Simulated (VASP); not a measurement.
# Be3Cl (I4mm) in VASP: single point with PBE

Aim: the single point of Be3Cl with PBE.

All numbers are computed with VASP 6.6.1; they aren't measurements. Logs are shortened: lines on timing, memory, paths and dates and some standing lists are left out, and cuts for length are marked.

### Step 1. The cell of the first run

Symmetry: I4mm, No. 107, tetragonal system. Conventional cell: a = 4.631 Å, b = 4.631 Å, c = 5.054 Å, α = 90.00°, β = 90.00°, γ = 90.00°. Be (site symmetry 2mm) has 4 Cl at 2.34 to 3.19 Å and 10 Be at 2.49 to 3.27 Å within 3.3 Å. Within 2.6 Å of Be (site symmetry 4mm) lie 1 Cl at 1.95 Å and 4 Be at 2.49 Å. Within 2.6 Å of Cl (site symmetry 4mm) lie 5 Be at 1.95 to 2.34 Å.

The cell was generated, and may not be a known phase.

### Step 2. Single point, PBE

The input, INCAR:

```
PREC = Accurate ; ENCUT = 600
EDIFF = 1E-6 ; ISMEAR = 0
SIGMA = 0.2 ; LREAL = False
LASPH = True ; NELM = 120
ALGO = Normal ; ISIF = 2
LWAVE = False ; LCHARG = False
GGA = PE ; NBANDS = 14
GGA_COMPAT = False
```

The input, KPOINTS:

```
regular mesh
0
Gamma
  6 6 6
```

The input, POSCAR:

```
Be3Cl
1.0
   -2.3155581302      2.3155581302      2.5269990821
    2.3155581302     -2.3155581302      2.5269990821
    2.3155581302      2.3155581302     -2.5269990821
Be Cl
3 1
Direct
    0.3296384031      0.8296384031      0.5000000000
    0.8296384031      0.3296384031      0.5000000000
    0.0089758416      0.0089758416      0.0000000000
    0.3957667423      0.3957667423      0.0000000000
```

Potentials or basis: VASP PAW PBE potentials, release 64 (Be, Cl).

Run with:

```
> cat potpaw_PBE.64/Be/POTCAR potpaw_PBE.64/Cl/POTCAR > POTCAR
> mpirun -np 1 vasp_std > vasp.out
```

OUTCAR:

```text
PREC = Accurate
   ENCUT = 600
   EDIFF = 1E-6
   ISMEAR = 0
   LREAL = False
   LASPH = True
   NELM = 120
   ISIF = 2
   GGA = PE

 ion  position               nearest neighbor table
   1  0.330  0.830  0.500-   4 2.34   4 2.34
   2  0.830  0.330  0.500-   4 2.34   4 2.34
   3  0.009  0.009  0.000-   4 1.95
   4  0.396  0.396  0.000-   3 1.95   2 2.34   1 2.34   1 2.34   2 2.34

  LATTYP: Found a body centered tetragonal cell.
 ALAT       =     4.6311162604
 C/A-ratio  =     1.0913131694

  Lattice vectors:

 A1 = (  -2.3155581302,   2.3155581302,   2.5269990821)
 A2 = (   2.3155581302,  -2.3155581302,   2.5269990821)
 A3 = (   2.3155581302,   2.3155581302,  -2.5269990821)

Analysis of symmetry for initial positions (statically):
=====================================================================
 Subroutine PRICEL returns:
 Original cell was already a primitive cell.

 Routine SETGRP: Setting up the symmetry group for a
 body centered tetragonal supercell.

 Subroutine GETGRP returns: Found  8 space group operations
 (whereof  8 operations were pure point group operations)
 out of a pool of 16 trial point group operations.

The static configuration has the point symmetry C_4v.

Analysis of symmetry for dynamics (positions and initial velocities):
=====================================================================
 Subroutine PRICEL returns:
 Original cell was already a primitive cell.

 Routine SETGRP: Setting up the symmetry group for a
 body centered tetragonal supercell.

 Subroutine GETGRP returns: Found  8 space group operations
 (whereof  8 operations were pure point group operations)
 out of a pool of 16 trial point group operations.

The dynamic configuration has the point symmetry C_4v.

 Subroutine INISYM returns: Found  8 space group operations
 (whereof  8 operations are pure point group operations),
 and found     1 'primitive' translations

----------------------------------------------------------------------------------------

                                     Primitive cell

  volume of cell :      54.1972

  direct lattice vectors                    reciprocal lattice vectors
    -2.315558130  2.315558130  2.526999082     0.000000000  0.215930662  0.197863151
     2.315558130 -2.315558130  2.526999082     0.215930662  0.000000000  0.197863151
     2.315558130  2.315558130 -2.526999082     0.215930662  0.215930662  0.000000000

  length of vectors
     4.136344191  4.136344191  4.136344191     0.292875190  0.292875190  0.305372071

  position of ions in fractional coordinates (direct lattice)
     0.329638403  0.829638403  0.500000000
     0.829638403  0.329638403  0.500000000
     0.008975842  0.008975842  0.000000000
     0.395766742  0.395766742  0.000000000

  ion indices of the primitive-cell ions
   primitive index   ion index
                 1           1
                 2           2
                 3           3
                 4           4

----------------------------------------------------------------------------------------

 KPOINTS: regular mesh

Automatic generation of k-mesh.
 Grid dimensions read from file:
 generate k-points for:    6    6    6

 Generating k-lattice:

  Cartesian coordinates                     Fractional coordinates (reciprocal lattice)
     0.000000000  0.035988444  0.032977192     0.166666667  0.000000000  0.000000000
     0.035988444  0.000000000  0.032977192     0.000000000  0.166666667  0.000000000
     0.035988444  0.035988444  0.000000000     0.000000000  0.000000000  0.166666667

  Length of vectors
     0.048812532  0.048812532  0.050895345

  Shift w.r.t. Gamma in fractional coordinates (k-lattice)
     0.000000000  0.000000000  0.000000000

 Subroutine IBZKPT returns following result:
 ===========================================

 Found     30 irreducible k-points:

 Following reciprocal coordinates:
            Coordinates               Weight
  0.000000  0.000000  0.000000      1.000000
  0.166667 -0.000000  0.000000      8.000000
  0.333333 -0.000000  0.000000      8.000000
  0.500000 -0.000000  0.000000      4.000000
  0.166667  0.166667  0.000000      8.000000
  0.333333  0.166667  0.000000     16.000000
[... 16 lines left out ...]
 -0.333333 -0.333333  0.166667      8.000000
 -0.166667 -0.333333  0.166667      8.000000
 [... further k-points ...]
   k-points           NKPTS =     30   k-points in BZ     NKDIM =     30   number of bands    NBANDS=     14
   number of dos      NEDOS =    301   number of ions     NIONS =      4
   total plane-waves  NPLWV =  46656
   dimension x,y,z NGX =    36 NGY =   36 NGZ =   36
   dimension x,y,z NGXF=    72 NGYF=   72 NGZF=   72
   ions per type =               3   1
   NGX,Y,Z   is equivalent  to a cutoff of  14.47, 14.47, 14.47 a.u.
   NGXF,Y,Z  is equivalent  to a cutoff of  28.94, 28.94, 28.94 a.u.
 SYSTEM =  unknown system
   PREC   = accura    normal or accurate (medium, high low for compatibility)
   ISTART =      0    job   : 0-new  1-cont  2-samecut
   ICHARG =      2    charge: 1-file 2-atom 10-const
   ISPIN  =      1    spin polarized calculation?
   LNONCOLLINEAR =      F non collinear calculations
   LSORBIT =      F    spin-orbit coupling
   LASPH  =      T    aspherical Exc in radial PAW
   ENCUT  =  600.0 eV  44.10 Ry    6.64 a.u.   8.26  8.26  8.26*2*pi/ulx,y,z
   NELM   =    120;   NELMIN=  2; NELMDL= -5     # of ELM steps
   EDIFF  = 0.1E-05   stopping-criterion for ELM
   LREAL  =      F    real-space projection
   EDIFFG = 0.1E-04   stopping-criterion for IOM
   NSW    =      0    number of steps for IOM
   IBRION =     -1    ionic relax: 0-MD 1-quasi-New 2-CG
   NFREE  =      0    steps in history (QN), initial steepest desc. (CG)
   ISIF   =      2    stress and relaxation
   ISYM   =      2    0-nonsym 1-usesym 2-fastsym
   POTIM  = 0.5000    time-step for ionic-motion
   TEBEG  =    0.0;   TEEND  =   0.0 temperature during run
   PSTRESS=    0.0 pullay stress
   NELECT =      13.0000    total number of electrons
   NUPDOWN=      -1.0000    fix difference up-down
   EMIN   =  10.00;   EMAX   =-10.00  energy-range for DOS
   EFERMI =   0.00;   METHOD = LEGACY
   ISMEAR =     0;   SIGMA  =   0.20  broadening in eV -4-tet -1-fermi 0-gaus
   EFERMI_NEDOS =   21; number of points for ismear=-14 and -15
   IALGO  =     38    algorithm
   IMIX   =      4    mixing-type and parameters
     AMIX     =   0.40;   BMIX     =  1.00
     AMIX_MAG =   1.60;   BMIX_MAG =  1.00
  volume/ion in A,a.u.               =      13.55        91.44
  Fermi-wavevector in a.u.,A,eV,Ry     =   1.017178  1.922188 14.077294  1.034652
  Thomas-Fermi vector in A             =   2.150564
   LORBIT       =      0    0 simple, 1 ext, 2 COOP (PROOUT), +10 PAW based schemes
   GGA     = PE    functional components
   LHFCALC =     F    Hartree Fock is set to
   AEXX    =    0.0000 exact exchange contribution
   IVDW    =     0    specifies the selected vdW correction
   LEPSILON=     F    determine dielectric tensor
   LRPA    =     F    only Hartree local field effects (RPA)
 non-spin polarized calculation
 Gauss-broadening in eV      SIGMA  =   0.20
  energy-cutoff  :      600.00
  volume of cell :       54.20
 maximum number of plane-waves:      1823
 NGX is ok and might be reduce to    36

 number of electron      13.0000000 magnetization

 Free energy of the ion-electron system (eV)
  ---------------------------------------------------
  ext. energy  EPLUGINS =         0.00000000
  ---------------------------------------------------
  free energy    TOTEN  =        -9.77634098 eV

  energy without entropy =       -9.73530876  energy(sigma->0) =       -9.75582487

 E-fermi :   4.4921     XC(G=0):  -9.5674

 val. band max:        4.4782233092   @ k =   0.5000   0.1667   0.0000
 cond. band min:       4.5043448322   @ k =   0.5000   0.5000   0.1667
 fundamental gap:      0.0261215230
 Fermi energy:         4.4921086991

 k-point     1 :       0.0000    0.0000    0.0000
  band No.  band energies     occupation
      1     -13.2957      2.00000
      2      -1.4320      2.00000
      3      -1.4320      2.00000
      4      -1.4315      2.00000
      5      -0.0752      2.00000
      6       5.3278      0.00000
      7       5.9948      0.00000
      8       5.9948      0.00000
      9       8.2388      0.00000
     10       8.2388      0.00000
     11       8.4479      0.00000
     12       9.6558      0.00000
     13       9.8733      0.00000
     14      12.7710      0.00000

 k-point     2 :       0.1667   -0.0000    0.0000
  band No.  band energies     occupation
      1     -13.2441      2.00000
      2      -2.2592      2.00000
      3      -1.5466      2.00000
      4      -1.3943      2.00000
      5       0.9012      2.00000
      6       4.3193      1.77819
      7       5.3483      0.00000
      8       5.9890      0.00000
      9       8.3574      0.00000
     10       8.9805      0.00000
     11       9.6904      0.00000
     12      10.7069      0.00000
     13      11.0000      0.00000
     14      11.4894      0.00000

 k-point     3 :       0.3333   -0.0000    0.0000
  band No.  band energies     occupation
      1     -13.1367      2.00000
      2      -3.1394      2.00000
      3      -1.7588      2.00000
      4      -1.3275      2.00000
      5       1.7470      2.00000
      6       3.8739      1.99999
      7       4.5542      0.66069
      8       6.0270      0.00000
      9       8.5562      0.00000
     10       9.5328      0.00000
     11      10.5854      0.00000
     12      10.8602      0.00000
     13      11.7459      0.00000
     14      13.2515      0.00000

 k-point     4 :       0.5000   -0.0000    0.0000
  band No.  band energies     occupation
      1     -13.0808      2.00000
      2      -3.4725      2.00000
      3      -1.8575      2.00000
      4      -1.2937      2.00000
      5       1.7308      2.00000
      6       4.2590      1.90075
      7       4.2764      1.87288
      8       6.3200      0.00000
      9       8.0937      0.00000
     10       8.7974      0.00000
     11      11.2826      0.00000
     12      11.7251      0.00000
     13      12.5912      0.00000
     14      13.1004      0.00000

 k-point     5 :       0.1667    0.1667    0.0000
  band No.  band energies     occupation
      1     -13.1657      2.00000
      2      -2.8358      2.00000
      3      -1.8045      2.00000
      4      -1.4292      2.00000
      5       1.8107      2.00000
      6       3.7868      2.00000
      7       4.3581      1.65652
      8       6.4869      0.00000
      9       8.8933      0.00000
     10       9.1863      0.00000
     11      10.2719      0.00000
[... 276 lines left out ...]
 k-point    22 :      -0.1667    0.5000    0.1667
  band No.  band energies     occupation
      1     -13.0381      2.00000
      2      -3.3159      2.00000
      3      -2.0761      2.00000
      4      -1.7836      2.00000
      5       2.3422      2.00000
      6       3.8907      1.99998
      7       4.7752      0.04530
      8       5.1679      0.00000
      9       7.4949      0.00000
     10      10.3583      0.00000
     11      11.7056      0.00000
     12      11.9914      0.00000
     13      12.8450      0.00000
     14      13.8776      0.00000

 k-point    23 :      -0.3333   -0.3333    0.1667
  band No.  band energies     occupation
      1     -13.0181      2.00000
      2      -3.0522      2.00000
      3      -2.5356      2.00000
      4      -1.8043      2.00000
      5       2.7768      2.00000
      6       3.4435      2.00000
      7       4.1697      1.97736
      8       6.2187      0.00000
      9       6.8705      0.00000
     10      11.0615      0.00000
     11      11.8613      0.00000
     12      12.0167      0.00000
     13      13.4604      0.00000
     14      13.8190      0.00000

 k-point    24 :      -0.1667   -0.3333    0.1667
  band No.  band energies     occupation
      1     -13.0959      2.00000
      2      -2.9714      2.00000
      3      -1.9818      2.00000
      4      -1.7648      2.00000
      5       2.1935      2.00000
      6       3.6200      2.00000
      7       5.0013      0.00032
      8       5.3198      0.00000
      9       7.4953      0.00000
     10      10.6723      0.00000
     11      11.3734      0.00000
     12      11.5734      0.00000
     13      12.7006      0.00000
     14      12.7631      0.00000

 [... further k-points ...]

------------------------ aborting loop because EDIFF is reached ----------------------------------------

  FORCE on cell =-STRESS in cart. coord.  units (eV):
  Direction    XX          YY          ZZ          XY          YZ          ZX
  --------------------------------------------------------------------------------------
  -------------------------------------------------------------------------------------
  Total        0.0199126      0.0199126     -0.0734792      0.0000000      0.0000000      0.0000000
  in kB        0.5886568      0.5886568     -2.1721947      0.0000000      0.0000000      0.0000000
  external PRESSURE =      -0.3316270 kB  Pullay stress =       0.0000000 kB

 VOLUME and BASIS-vectors are now :
 -----------------------------------------------------------------------------
  energy-cutoff  :      600.00
  volume of cell :       54.20
      direct lattice vectors                 reciprocal lattice vectors
    -2.315558130  2.315558130  2.526999082     0.000000000  0.215930662  0.197863151
     2.315558130 -2.315558130  2.526999082     0.215930662  0.000000000  0.197863151
     2.315558130  2.315558130 -2.526999082     0.215930662  0.215930662  0.000000000

 POSITION                                       TOTAL-FORCE (eV/Angst)
 -----------------------------------------------------------------------------------
      2.31556      0.00000      1.66599        -0.000000      0.000000      0.002016
      0.00000      2.31556      1.66599         0.000000     -0.000000      0.002016
      0.00000      0.00000      0.04536        -0.000000     -0.000000     -0.002667
      0.00000      0.00000      2.00020         0.000000      0.000000     -0.001365
 -----------------------------------------------------------------------------------
    total drift:                               -0.000001     -0.000001      0.000347

  FREE ENERGIE OF THE ION-ELECTRON SYSTEM (eV)
  ---------------------------------------------------
  free  energy   TOTEN  =        -9.7763409825 eV

  energy  without entropy=       -9.7353087552  energy(sigma->0) =       -9.75582487
```

Run time: 46 s. Hardware: 1 thread of Intel Xeon 8481C, shared host; peak memory 0.2 GiB.

What came out:

| Quantity | Value |
| --- | --- |
| Free energy | -9.7763 eV |
| Pressure | 0.0 GPa |
| Band gap on the k mesh | zero (an odd number of electrons rules out a gap without spin polarisation) |

Forces on the atoms (eV/Å):
```
Be   0.000  0.000  0.002
Be   0.000  0.000  0.002
Be   0.000  0.000 -0.003
Cl   0.000  0.000 -0.001
```

Stress tensor (GPa, compression positive):
```
 0.06  0.00  0.00
 0.00  0.06  0.00
 0.00  0.00 -0.22
```

Levels at points of the mesh, in eV from the Fermi level:
| k point | band 4 | band 5 | band 6 | band 7 | band 8 | band 9 |
| --- | --- | --- | --- | --- | --- | --- |
| (0.00, 0.00, 0.00) | -5.92 | -4.57 | 0.84 | 1.50 | 1.50 | 3.75 |
| (0.50, 0.00, 0.00) | -5.79 | -2.76 | -0.23 | -0.22 | 1.83 | 3.60 |
| (0.50, 0.50, 0.00) | -5.86 | -2.83 | -1.29 | 0.75 | 2.98 | 3.61 |
| (0.50, 0.50, 0.50) | -7.10 | -2.29 | -1.84 | 1.51 | 1.76 | 1.76 |

The gap in the log of VASP goes by the Fermi energy; the results here count the filled bands.